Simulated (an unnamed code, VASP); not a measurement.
Given: the input of a run of VASP 6.6.1 on ZnSe.

The input POSCAR:

```
ZnSe
1.0
    0.0000000000      2.8525674344      2.8525674344
    2.8525674344      0.0000000000      2.8525674344
    2.8525674344      2.8525674344      0.0000000000
Se Zn
1 1
Direct
    0.7500000000      0.7500000000      0.7500000000
    0.0000000000      0.0000000000      0.0000000000
```

File INCAR.step1:

```
SYSTEM = ZnSe
PREC = Accurate
ENCUT = 520
EDIFF = 1E-5
ISMEAR = -1
SIGMA = 0.05
LREAL = .False.
LASPH = .True.
NELM = 60
ALGO = Normal
ISIF = 2
LWAVE = .True.
LCHARG = .False.
NBANDS = 16
GGA = PE
```

INCAR.step2

```
SYSTEM = ZnSe
PREC = Accurate
ENCUT = 520
EDIFF = 1E-7
ISMEAR = -1
SIGMA = 0.05
LREAL = .False.
LASPH = .True.
NELM = 60
ALGO = Normal
ISIF = 2
LWAVE = .False.
LCHARG = .False.
GGA = PE
LHFCALC = .True.
AEXX = 0.25
PRECFOCK = Normal
NBANDS = 16
ISTART = 1
```

File KPOINTS:

```
Automatic mesh
0
Gamma
  4 4 4
  0 0 0
```

Potentials or basis: VASP PAW PBE potentials, release 64 (Se, Zn).

Command:

```sh
$ cat potpaw_PBE.64/Se/POTCAR potpaw_PBE.64/Zn/POTCAR > POTCAR
$ cp INCAR.step1 INCAR
$ mpirun -np 1 vasp_std > vasp.out
$ cp INCAR.step2 INCAR
$ mpirun -np 1 vasp_std > vasp.out
```

**Question.** Set up the same calculation for the unnamed code. Potentials there: unnamed-code PAW.

**Answer.** As run (the cutoff follows the program's own potentials):

The input input.yaml:

```yaml
crystal:
  lattice:
    - [0.0, 2.8525674344, 2.8525674344]
    - [2.8525674344, 0.0, 2.8525674344]
    - [2.8525674344, 2.8525674344, 0.0]
  atoms:
    - { symbol: Se, position: [0.75, 0.75, 0.75] }
    - { symbol: Zn, position: [0.0, 0.0, 0.0] }
hamiltonian:
  xc: pbe0
  pseudopotentials: { kind: paw }
kpoints:
  mp_grid: { grid: [4, 4, 4] }
scf:
  occupations: { method: fermi_dirac, width: 0.05 }
output:
  forces: true
  stress: true
  eigenvalues: true
```

Potentials or basis: unnamed-code PAW.

The run is started by

```console
$ dft run input.yaml --threads 2 --pin off --max-ram 5632MiB --backend cpu --events-out ev --progress --plain --runs-dir out
```

Both were run:

|  | VASP | unnamed code | unnamed code less VASP |
| --- | --- | --- | --- |
| gap on the k mesh at the Fermi level (eV) | 3.04 | 3.01 | -0.037 |
| least direct gap on the mesh (eV) | 3.04 | 3.01 | -0.037 |
| pressure (GPa) | -0.1 | 0.0 | +0.08 |

VASP's potentials hold 18 valence electrons a cell and the unnamed code's 28, so a difference there can come from the potentials and not from the codes.

The k mesh is coarse, so the values compare programs but aren't converged.

Cost of the runs:

|  | VASP | unnamed code |
| --- | --- | --- |
| wall time | not given | 57 s |
| run on | 1 core | 2 threads |
| processor | Intel Xeon Platinum 8488C (Sapphire Rapids) | Intel Xeon at 2.5 GHz (Skylake/Cascade Lake) |
| launch command | `mpirun -np 1 vasp_std > vasp.out` | `dft run input.yaml --threads 2 --pin off --max-ram 5632MiB --backend cpu --events-out ev --progress --plain --runs-dir out` |

Each run was timed once on a host shared with other jobs, which can slow it. A run may also have computed things that aren't shown. The unnamed code was a development build.
